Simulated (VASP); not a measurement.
# CoO (R-3m) in VASP: notebook, part 2 of 2

VASP 6.6.1. The steps go on from the part before.

### Step 3. Single point, PBEsol, collinear spin, ferromagnetic start (equal xy, yz and zx shear strains of -1 %)

Contents of INCAR:

```
SYSTEM = CoO
  ALGO = Normal
  EDIFF = 1E-7
  ENCUT = 520
  GGA = PS
  ISIF = 2
  ISMEAR = -1
  ISPIN = 2
  LASPH = .True.
  LCHARG = .False.
  LMAXMIX = 4
  LORBIT = 11
  LREAL = .False.
  LWAVE = .False.
  MAGMOM = 2 0
  NBANDS = 18
  NELM = 150
  PREC = Accurate
  SIGMA = 0.05
```

Contents of KPOINTS:

```
k-points
0
Gamma
  16 16 16
  0 0 0
```

Contents of POSCAR:

```
CoO
1.0
   -0.0213150000      2.1208425000      2.1208425000
    2.1208425000     -0.0213150000      2.1208425000
    2.1208425000      2.1208425000     -0.0213150000
Co O
1 1
Direct
    0.0000000000      0.0000000000      0.0000000000
    0.5000000000      0.5000000000      0.5000000000
```

Potentials or basis: VASP PAW PBE potentials, release 64 (Co, O).

The run is started by

```sh
$ cat potpaw_PBE.64/Co/POTCAR potpaw_PBE.64/O/POTCAR > POTCAR
$ mpirun -np 1 vasp_std > vasp.out
```

OUTCAR:

```text
SYSTEM = CoO
   EDIFF = 1E-7
   ENCUT = 520
   GGA = PS
   ISIF = 2
   ISMEAR = -1
   ISPIN = 2
   LASPH = .True.
   LORBIT = 11
   LREAL = .False.
   NELM = 150
   PREC = Accurate

 ion  position               nearest neighbor table
   1  0.000  0.000  0.000-   2 2.13   2 2.13   2 2.13   2 2.13   2 2.13   2 2.13
   2  0.500  0.500  0.500-   1 2.13   1 2.13   1 2.13   1 2.13   1 2.13   1 2.13

  LATTYP: Found a trigonal (rhomboedric) cell.
 ALAT       =     2.9993999648
 COS(alpha) =     0.4899250057

  Lattice vectors:

 A1 = (  -0.0213150000,   2.1208425000,   2.1208425000)
 A2 = (   2.1208425000,  -0.0213150000,   2.1208425000)
 A3 = (   2.1208425000,   2.1208425000,  -0.0213150000)

Analysis of symmetry for initial positions (statically):
=====================================================================
 Subroutine PRICEL returns:
 Original cell was already a primitive cell.

 Routine SETGRP: Setting up the symmetry group for a
 trigonal (rhombohedral) supercell.

 Subroutine GETGRP returns: Found 12 space group operations
 (whereof 12 operations were pure point group operations)
 out of a pool of 12 trial point group operations.

The static configuration has the point symmetry D_3d.
[... 694 lines left out ...]
      2       5.1635      1.00000
      3       5.1635      1.00000
      4       5.2687      1.00000
      5       6.6686      1.00000
      6       6.6686      1.00000
[... 493 lines left out ...]
     17      31.3549      0.00000
     18      34.1639      0.00000

 [... further k-points ...]
[... 5 lines left out ...]
  --------------------------------------------------------------------------------------
  -------------------------------------------------------------------------------------
  Total       -1.3591052     -1.3591052     -1.3591052     -0.0198993     -0.0198993     -0.0198993
  in kB     -112.4372780   -112.4372780   -112.4372780     -1.6462470     -1.6462470     -1.6462470
  external PRESSURE =    -112.4372780 kB  Pullay stress =       0.0000000 kB

 VOLUME and BASIS-vectors are now :
 -----------------------------------------------------------------------------
  energy-cutoff  :      520.00
  volume of cell :       19.37
      direct lattice vectors                 reciprocal lattice vectors
    -0.021315000  2.120842500  2.120842500    -0.232230705  0.234588378  0.234588378
     2.120842500 -0.021315000  2.120842500     0.234588378 -0.232230705  0.234588378
     2.120842500  2.120842500 -0.021315000     0.234588378  0.234588378 -0.232230705

 POSITION                                       TOTAL-FORCE (eV/Angst)
 -----------------------------------------------------------------------------------
      0.00000      0.00000      0.00000         0.000000     -0.000000      0.000000
      2.11019      2.11019      2.11018        -0.000000      0.000000     -0.000000
 -----------------------------------------------------------------------------------
    total drift:                                0.000000     -0.000000     -0.000000

  FREE ENERGIE OF THE ION-ELECTRON SYSTEM (eV)
  ---------------------------------------------------
  free  energy   TOTEN  =       -13.9583278125 eV

  energy  without entropy=      -13.9255733648  energy(sigma->0) =      -13.94195059

 total charge

# of ion       s       p       d       tot
------------------------------------------
    1        0.297   0.360   7.141   7.797
    2        1.550   3.399   0.000   4.949
--------------------------------------------------
tot          1.847   3.758   7.141  12.746

 magnetization (x)

# of ion       s       p       d       tot
------------------------------------------
    1        0.020   0.017   2.534   2.571
    2        0.029   0.290   0.000   0.319
--------------------------------------------------
tot          0.049   0.307   2.534   2.890
```

stdout:

```text
POSCAR found type information on POSCAR CoO
 POSCAR found :  2 types and       2 ions
 scaLAPACK will be used
 -----------------------------------------------------------------------------
|                                                                             |
|                                                                             |
|     You enforced a specific xc type in the INCAR file but a different       |
|     I HOPE YOU KNOW WHAT YOU ARE DOING!                                     |
|                                                                             |
 -----------------------------------------------------------------------------

 LDA part: xc-table for (Slater+PW92), standard interpolation
 POSCAR, INCAR and KPOINTS ok, starting setup
 FFT: planning ... GRIDC
 FFT: planning ... GRID_SOFT
 FFT: planning ... GRID
 WAVECAR not read
 entering main loop
```

Wall time 5 min (1 thread of Intel Xeon 8259CL, shared host); peak memory 0.33 GiB.

What came out:

* Free energy: -13.9583 eV
* Pressure: -11.2 GPa
* Net moment: 2.94 μB per cell
* Site moments: Co +2.57; O +0.32 μB
* Valence electrons inside the program's atomic spheres: Co 7.80; O 4.95

Stress tensor (GPa, compression positive):
```
-11.24  -0.16  -0.16
 -0.16 -11.24  -0.16
 -0.16  -0.16 -11.24
```

Levels at points of the mesh, in eV from the Fermi level:
Spin up:
| k point | band 7 | band 8 | band 9 | band 10 | band 11 | band 12 |
| --- | --- | --- | --- | --- | --- | --- |
| (0.00, 0.00, 0.00) | -3.17 | -3.14 | -3.10 | 0.83 | 16.56 | 17.76 |
| (0.50, 0.00, 0.00) | -1.89 | 0.05 | 0.07 | 4.88 | 9.11 | 13.18 |
| (0.50, 0.50, 0.00) | -2.43 | -2.14 | -2.13 | 5.67 | 9.61 | 11.45 |
| (0.50, 0.50, 0.50) | -1.82 | 0.08 | 0.08 | 4.76 | 9.33 | 12.99 |
Spin down:
| k point | band 4 | band 5 | band 6 | band 7 | band 8 | band 9 |
| --- | --- | --- | --- | --- | --- | --- |
| (0.00, 0.00, 0.00) | -2.52 | -1.12 | -1.12 | -1.06 | -0.13 | -0.13 |
| (0.50, 0.00, 0.00) | -4.62 | -0.15 | -0.11 | 0.19 | 2.54 | 2.57 |
| (0.50, 0.50, 0.00) | -3.80 | -2.25 | 0.14 | 0.15 | 0.34 | 0.81 |
| (0.50, 0.50, 0.50) | -4.76 | -0.09 | -0.09 | 0.22 | 2.58 | 2.58 |

Caveat: the cell differs from its parent crystal (equal xy, yz and zx shear strains of -1 %); the cell stands under tension; the PAW data sets were made with another functional, which shifts forces and pressure a little; a cell with one magnetic atom can't hold antiferromagnetic order, which such compounds often take; semilocal functionals often make such compounds metallic where correlation or magnetic order opens a gap, which also shifts bond lengths.
